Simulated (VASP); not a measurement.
# Ir (Fm-3m) in VASP: further runs, part 2 of 2

VASP 6.6.1. The steps go on from the part before.

## (3) Relaxation of cell and atoms, PBE

This run uses another cell than the first one, of 14.06 Å³/atom.

Contents of INCAR:

```
PREC = Accurate
ENCUT = 500
EDIFF = 1E-7
ISMEAR = 1
SIGMA = 0.15
LREAL = False
LASPH = True
NELM = 120
ALGO = Normal
ISIF = 3
LWAVE = False
LCHARG = False
GGA = PE
IBRION = 2
NSW = 50
EDIFFG = -0.05
GGA_COMPAT = False
NELMIN = 4
```

Contents of KPOINTS:

```
regular mesh
0
Gamma
  15 15 15
```

Contents of POSCAR:

```
Ir
1.0
    0.0000000000      1.9156000000      1.9156000000
    1.9156000000      0.0000000000      1.9156000000
    1.9156000000      1.9156000000      0.0000000000
Ir
1
Direct
    0.0000000000      0.0000000000      0.0000000000
```

Potentials or basis: VASP PAW PBE potentials, release 64 (Ir).

The run is started by

```console
$ cat potpaw_PBE.64/Ir/POTCAR > POTCAR
$ mpirun -np 1 vasp_std > vasp.out
```

OUTCAR:

```text
PREC = Accurate
   ENCUT = 500
   EDIFF = 1E-7
   ISMEAR = 1
   LREAL = False
   LASPH = True
   NELM = 120
   ISIF = 3
   GGA = PE
   IBRION = 2
   NSW = 50
   EDIFFG = -0.05
   NELMIN = 4

 ion  position               nearest neighbor table
   1  0.000  0.000  0.000-

  LATTYP: Found a face centered cubic cell.
 ALAT       =     3.8312000000

  Lattice vectors:

 A1 = (   0.0000000000,   1.9156000000,   1.9156000000)
 A2 = (   1.9156000000,   0.0000000000,   1.9156000000)
 A3 = (   1.9156000000,   1.9156000000,   0.0000000000)

Analysis of symmetry for initial positions (statically):
=====================================================================
 Subroutine PRICEL returns:
 Original cell was already a primitive cell.

 Routine SETGRP: Setting up the symmetry group for a
 face centered cubic supercell.

 Subroutine GETGRP returns: Found 48 space group operations
 (whereof 48 operations were pure point group operations)
 out of a pool of 48 trial point group operations.

The static configuration has the point symmetry O_h .

Analysis of symmetry for dynamics (positions and initial velocities):
=====================================================================
 Subroutine PRICEL returns:
 Original cell was already a primitive cell.

 Routine SETGRP: Setting up the symmetry group for a
 face centered cubic supercell.

 Subroutine GETGRP returns: Found 48 space group operations
 (whereof 48 operations were pure point group operations)
 out of a pool of 48 trial point group operations.

The dynamic configuration has the point symmetry O_h .

 Subroutine INISYM returns: Found 48 space group operations
 (whereof 48 operations are pure point group operations),
 and found     1 'primitive' translations

----------------------------------------------------------------------------------------

                                     Primitive cell

  volume of cell :      14.0587

  direct lattice vectors                    reciprocal lattice vectors
     0.000000000  1.915600000  1.915600000    -0.261014826  0.261014826  0.261014826
     1.915600000  0.000000000  1.915600000     0.261014826 -0.261014826  0.261014826
     1.915600000  1.915600000  0.000000000     0.261014826  0.261014826 -0.261014826

  length of vectors
     2.709067500  2.709067500  2.709067500     0.452090940  0.452090940  0.452090940

  position of ions in fractional coordinates (direct lattice)
     0.000000000  0.000000000  0.000000000

  ion indices of the primitive-cell ions
   primitive index   ion index
                 1           1

----------------------------------------------------------------------------------------

 KPOINTS: regular mesh

Automatic generation of k-mesh.
 Grid dimensions read from file:
 generate k-points for:   15   15   15

 Generating k-lattice:

  Cartesian coordinates                     Fractional coordinates (reciprocal lattice)
    -0.017400988  0.017400988  0.017400988     0.066666667  0.000000000  0.000000000
     0.017400988 -0.017400988  0.017400988     0.000000000  0.066666667  0.000000000
     0.017400988  0.017400988 -0.017400988     0.000000000  0.000000000  0.066666667

  Length of vectors
     0.030139396  0.030139396  0.030139396

  Shift w.r.t. Gamma in fractional coordinates (k-lattice)
     0.000000000  0.000000000  0.000000000

 Subroutine IBZKPT returns following result:
 ===========================================

 Found    120 irreducible k-points:

 Following reciprocal coordinates:
            Coordinates               Weight
  0.000000  0.000000  0.000000      1.000000
  0.066667  0.000000  0.000000      8.000000
  0.133333  0.000000  0.000000      8.000000
  0.200000  0.000000  0.000000      8.000000
  0.266667  0.000000  0.000000      8.000000
  0.333333  0.000000  0.000000      8.000000
[... 16 lines left out ...]
  0.133333  0.133333  0.000000      6.000000
  0.200000  0.133333  0.000000     24.000000
 [... further k-points ...]
   k-points           NKPTS =    120   k-points in BZ     NKDIM =    120   number of bands    NBANDS=      8
   number of dos      NEDOS =    301   number of ions     NIONS =      1
   total plane-waves  NPLWV =   8000
   dimension x,y,z NGX =    20 NGY =   20 NGZ =   20
   dimension x,y,z NGXF=    40 NGYF=   40 NGZF=   40
   ions per type =               1
   NGX,Y,Z   is equivalent  to a cutoff of  12.27, 12.27, 12.27 a.u.
   NGXF,Y,Z  is equivalent  to a cutoff of  24.55, 24.55, 24.55 a.u.
 SYSTEM =  unknown system
   PREC   = accura    normal or accurate (medium, high low for compatibility)
   ISTART =      0    job   : 0-new  1-cont  2-samecut
   ICHARG =      2    charge: 1-file 2-atom 10-const
   ISPIN  =      1    spin polarized calculation?
   LNONCOLLINEAR =      F non collinear calculations
   LSORBIT =      F    spin-orbit coupling
   LASPH  =      T    aspherical Exc in radial PAW
   ENCUT  =  500.0 eV  36.75 Ry    6.06 a.u.   4.94  4.94  4.94*2*pi/ulx,y,z
   NELM   =    120;   NELMIN=  4; NELMDL= -5     # of ELM steps
   EDIFF  = 0.1E-06   stopping-criterion for ELM
   LREAL  =      F    real-space projection
   EDIFFG = -.5E-01   stopping-criterion for IOM
   NSW    =     50    number of steps for IOM
   IBRION =      2    ionic relax: 0-MD 1-quasi-New 2-CG
   NFREE  =      1    steps in history (QN), initial steepest desc. (CG)
   ISIF   =      3    stress and relaxation
   ISYM   =      2    0-nonsym 1-usesym 2-fastsym
   POTIM  = 0.5000    time-step for ionic-motion
   TEBEG  =    0.0;   TEEND  =   0.0 temperature during run
   PSTRESS=    0.0 pullay stress
   NELECT =       9.0000    total number of electrons
   NUPDOWN=      -1.0000    fix difference up-down
   EMIN   =  10.00;   EMAX   =-10.00  energy-range for DOS
   EFERMI =   0.00;   METHOD = LEGACY
   ISMEAR =     1;   SIGMA  =   0.15  broadening in eV -4-tet -1-fermi 0-gaus
   EFERMI_NEDOS =   21; number of points for ismear=-14 and -15
   IALGO  =     38    algorithm
   IMIX   =      4    mixing-type and parameters
     AMIX     =   0.40;   BMIX     =  1.00
     AMIX_MAG =   1.60;   BMIX_MAG =  1.00
  volume/ion in A,a.u.               =      14.06        94.87
  Fermi-wavevector in a.u.,A,eV,Ry     =   1.410937  2.666284 27.085691  1.990742
  Thomas-Fermi vector in A             =   2.532839
   LORBIT       =      0    0 simple, 1 ext, 2 COOP (PROOUT), +10 PAW based schemes
   GGA     = PE    functional components
   LHFCALC =     F    Hartree Fock is set to
   AEXX    =    0.0000 exact exchange contribution
   IVDW    =     0    specifies the selected vdW correction
   LEPSILON=     F    determine dielectric tensor
   LRPA    =     F    only Hartree local field effects (RPA)
 conjugate gradient relaxation of ions
 non-spin polarized calculation
 Methfessel and Paxton  Order N= 1 SIGMA  =   0.15
  energy-cutoff  :      500.00
  volume of cell :       14.06
 maximum number of plane-waves:       366
   NGX =  9   NGY =  9   NGZ =  9

--------------------------------------- Ionic step        1  -------------------------------------------

 number of electron       9.0000000 magnetization

 Free energy of the ion-electron system (eV)
  ---------------------------------------------------
  ext. energy  EPLUGINS =         0.00000000
  ---------------------------------------------------
  free energy    TOTEN  =        -8.83831046 eV

  energy without entropy =       -8.83759048  energy(sigma->0) =       -8.83807047

------------------------ aborting loop because EDIFF is reached ----------------------------------------

  FORCE on cell =-STRESS in cart. coord.  units (eV):
  Direction    XX          YY          ZZ          XY          YZ          ZX
  --------------------------------------------------------------------------------------
  -------------------------------------------------------------------------------------
  Total        1.0550777      1.0550777      1.0550777      0.0000000      0.0000000      0.0000000
  in kB      120.2404405    120.2404405    120.2404405      0.0000000      0.0000000      0.0000000
  external PRESSURE =     120.2404405 kB  Pullay stress =       0.0000000 kB
[... 55 lines left out ...]
  energy  without entropy=       -8.6603320868  energy(sigma->0) =       -8.66121413

--------------------------------------- Ionic step        3  -------------------------------------------

 number of electron       9.0000000 magnetization

 E-fermi :   9.9990     XC(G=0): -13.8280

 val. band max:        9.9937787318   @ k =  -0.3333   0.2667   0.0667
 cond. band min:      10.0154500759   @ k =  -0.3333   0.2000   0.0667
 fundamental gap:      0.0216713442
 Fermi energy:         9.9989578748

 k-point     1 :       0.0000    0.0000    0.0000
  band No.  band energies     occupation
      1      -0.8872      2.00000
      2       6.2122      2.00000
      3       6.2122      2.00000
      4       6.2122      2.00000
      5       8.7872      2.00000
      6       8.7872      2.00000
      7      24.3186      0.00000
      8      29.7451      0.00000
[... 285 lines left out ...]
  energy  without entropy=       -8.8537437976  energy(sigma->0) =       -8.85431787

--------------------------------------- Ionic step        4  -------------------------------------------

 number of electron       9.0000000 magnetization

 Free energy of the ion-electron system (eV)
  ---------------------------------------------------
  ext. energy  EPLUGINS =         0.00000000
  ---------------------------------------------------
  free energy    TOTEN  =        -8.85465347 eV

  energy without entropy =       -8.85379919  energy(sigma->0) =       -8.85436871

 E-fermi :  10.0261     XC(G=0): -13.8374

 val. band max:       10.0207770657   @ k =  -0.3333   0.2667   0.0667
 cond. band min:      10.0424919326   @ k =  -0.3333   0.2000   0.0667
 fundamental gap:      0.0217148669
 Fermi energy:        10.0260708925

 k-point     1 :       0.0000    0.0000    0.0000
  band No.  band energies     occupation
      1      -0.8774      2.00000
      2       6.2299      2.00000
      3       6.2299      2.00000
      4       6.2299      2.00000
      5       8.8115      2.00000
      6       8.8115      2.00000
      7      24.3424      0.00000
      8      29.7783      0.00000
[... 281 lines left out ...]
  FREE ENERGIE OF THE ION-ELECTRON SYSTEM (eV)
  ---------------------------------------------------
  free  energy   TOTEN  =        -8.8546534657 eV

  energy  without entropy=       -8.8537991938  energy(sigma->0) =       -8.85436871

 reached required accuracy - stopping structural energy minimisation
```

OSZICAR:

```text
N       E                     dE             d eps       ncg     rms          rms(c)
DAV:   1     0.421097808827E+02    0.42110E+02   -0.44019E+03  1952   0.993E+02
DAV:   2    -0.875981296945E+01   -0.50870E+02   -0.47936E+02  1928   0.202E+02
[... 28 lines left out ...]
   3 F= -.88546049E+01 E0= -.88543179E+01  d E =-.162945E-01
       N       E                     dE             d eps       ncg     rms          rms(c)
DAV:   1    -0.885477543854E+01   -0.17062E-03   -0.47838E-03  2088   0.114E+00    0.979E-02
DAV:   2    -0.885466388200E+01    0.11156E-03   -0.29469E-04  2144   0.236E-01    0.347E-02
DAV:   3    -0.885465270639E+01    0.11176E-04   -0.56650E-05  2328   0.945E-02    0.116E-02
DAV:   4    -0.885465347047E+01   -0.76407E-06   -0.13025E-06  2472   0.124E-02    0.629E-04
DAV:   5    -0.885465346570E+01    0.47675E-08   -0.17199E-08  1112   0.160E-03
   4 F= -.88546535E+01 E0= -.88543687E+01  d E =-.163430E-01
```

CONTCAR:

```text
Ir
   1.00000000000000
     0.0000000000000000    1.9359740064711717    1.9359740064711717
     1.9359740064711717    0.0000000000000000    1.9359740064711717
     1.9359740064711717    1.9359740064711717    0.0000000000000000
  Ir
     1
Direct
     0.0000000000000000    0.0000000000000000    0.0000000000000000

  0.00000000E+00  0.00000000E+00  0.00000000E+00
```

Wall time 54 s (1 thread of Intel Xeon 8259CL, shared host); peak memory 0.15 GiB.

Results:

| Quantity | Value |
| --- | --- |
| Free energy | -8.8547 eV |
| Relaxed volume | 14.51 Å³/atom |
| Relaxed cell | a = 2.738 Å, b = 2.738 Å, c = 2.738 Å, α = 60.00°, β = 60.00°, γ = 60.00° |
| Space group after relaxing (to 0.1 Å) | Fm-3m (No. 225) |
| Energy gained by relaxing | 16.3 meV/atom |
| Ionic steps | 4 |
| Pressure after relaxing | 0.0 GPa |
| Band gap on the k mesh | zero (an odd number of electrons rules out a gap without spin polarisation) |

Step by step:
| step | energy change (eV) | largest force (eV/Å) | pressure (GPa) | volume (Å³) |
| --- | --- | --- | --- | --- |
| 1 | 0.0000 | 0.0000 | 12.02 | 14.06 |
| 2 | 0.1767 | 0.0000 | -30.26 | 16.32 |
| 3 | -0.0163 | 0.0000 | -0.58 | 14.53 |
| 4 | -0.0163 | 0.0000 | -0.05 | 14.51 |

Final structure:
```yaml
crystal:
  lattice:
    - [0.00000, 1.93597, 1.93597]
    - [1.93597, 0.00000, 1.93597]
    - [1.93597, 1.93597, 0.00000]
  atoms:
    - { symbol: Ir, position: [0.00000, 0.00000, 0.00000] }
```

Caveat: spin-orbit coupling is left out, which moves the levels of the heavy elements. PBE usually gives volumes a little too large and moduli too small.

The gap in the log of VASP goes by the Fermi energy; the results here count the filled bands.